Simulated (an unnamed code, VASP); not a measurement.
# WS2: VASP beside the unnamed code

```xyz
6
Lattice="3.1532 0.0000 0.0000 -1.5766 2.7308 0.0000 0.0000 0.0000 12.3230" Properties=species:S:1:pos:R:3 pbc="T T T"
W     0.0000    1.8205    3.0808
W     1.5766    0.9103    9.2423
S     0.0000    1.8205    7.6888
S     1.5766    0.9103    1.5273
S     0.0000    1.8205   10.7957
S     1.5766    0.9103    4.6342
```

Alike in both runs: functional LDA; k mesh 12 × 12 × 3; no spin polarisation.

The unnamed code relaxed the structure, and its values are those at the end. VASP's run is a single point on that final structure, the one shown.

|  | VASP | unnamed code |
| --- | --- | --- |
| version | VASP 6.6.1 | unnamed code |
| potentials or method | VASP PAW LDA potentials, release 64 (W_sv, S) | scalar-relativistic, plane waves, PAW |
| plane-wave cutoff (eV) | 500 | 420 |
| occupations | gaussian, width 0.01 eV | fixed |
| valence electrons in the cell | 52 | 52 |

```tsv
	VASP	unnamed code	unnamed code less VASP
gap on the k mesh at the Fermi level (eV)	0.92	0.91	-0.009
least direct gap on the mesh (eV)	1.79	1.77	-0.012
pressure (GPa)	-1.6	-2.0	-0.38
rms of the force components (eV/Å)	0.023	0.001	-0.0221
```

LDA's correlation is that of Perdew and Zunger in VASP and of Perdew and Wang (1992) in the unnamed code. The unnamed code's warnings: stress scf threshold loose.

Neither program's run includes spin-orbit coupling.

Cost of the runs:

|  | VASP | unnamed code |
| --- | --- | --- |
| wall time | not given | 7.7 s |
| run on | 1 core | 8 threads |
| processor | Intel Xeon 8259CL | Arm Neoverse N1 |
| launch command | `mpirun -np 1 vasp_std > vasp.out` | `dft run input.yaml --threads 8 --pin off --max-ram 16384MiB --backend cpu --events-out ev --progress --plain --runs-dir out` |

Each time is that of a single run on a host shared with other jobs, which can slow it. The unnamed code's time covers its whole relaxation, of 4 steps. The unnamed code was a development build.
